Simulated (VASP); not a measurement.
Write the native input for VASP 6.6.1 that does the following.

```
Task                   : single point
Functional             : PBE
Potentials or basis    : VASP PAW PBE potentials, release 64 (Sr_sv, Al, O)
Cutoff                 : 600 eV
k mesh                 : 5 × 5 × 2
Occupations            : gaussian, width 0.2 eV
Spin                   : no spin polarisation
Dipole correction      : no
Further INCAR settings : ALGO = Normal; EDIFF = 1e-06; NBANDS = 28
```

The structure of SrAlO lies in POSCAR:

```
SrAlO
1.0
    4.1709906763      0.0000000000      0.0000000000
    0.0000000000      4.1709906763      0.0000000000
    0.0000000000      0.0000000000      9.2779579131
Sr Al O
2 2 2
Direct
    0.0000000000      0.5000000000      0.8826117363
    0.5000000000      0.0000000000      0.1173882637
    0.5000000000      0.0000000000      0.5157720517
    0.0000000000      0.5000000000      0.4842279483
    0.0000000000      0.0000000000      0.0000000000
    0.5000000000      0.5000000000      0.0000000000
```

The cell was generated, and may not be a known phase.

These files were run (other wordings do the same):

INCAR

```
ALGO = Normal
EDIFF = 1E-6
ENCUT = 600
GGA = PE
GGA_COMPAT = False
ISIF = 2
ISMEAR = 0
LASPH = True
LCHARG = False
LREAL = False
LWAVE = False
NBANDS = 28
NELM = 120
PREC = Accurate
SIGMA = 0.2
```

KPOINTS

```
k-points
0
Gamma
  5 5 2
```

Potentials or basis: VASP PAW PBE potentials, release 64 (Sr_sv, Al, O).

The run is started by

```console
$ cat potpaw_PBE.64/Sr_sv/POTCAR potpaw_PBE.64/Al/POTCAR potpaw_PBE.64/O/POTCAR > POTCAR
$ mpirun -np 1 vasp_std > vasp.out
```

It gave:

```yaml
Pressure: 0.4 GPa
Largest_force: 0.173 eV/Å
Band_gap_on_the_k_mesh: zero (bands 19 and 20 overlap by 0.90 eV)
```

Wall time 2.2 min on 1 thread of Intel Xeon 8481C (shared host), peak memory 0.34 GiB.
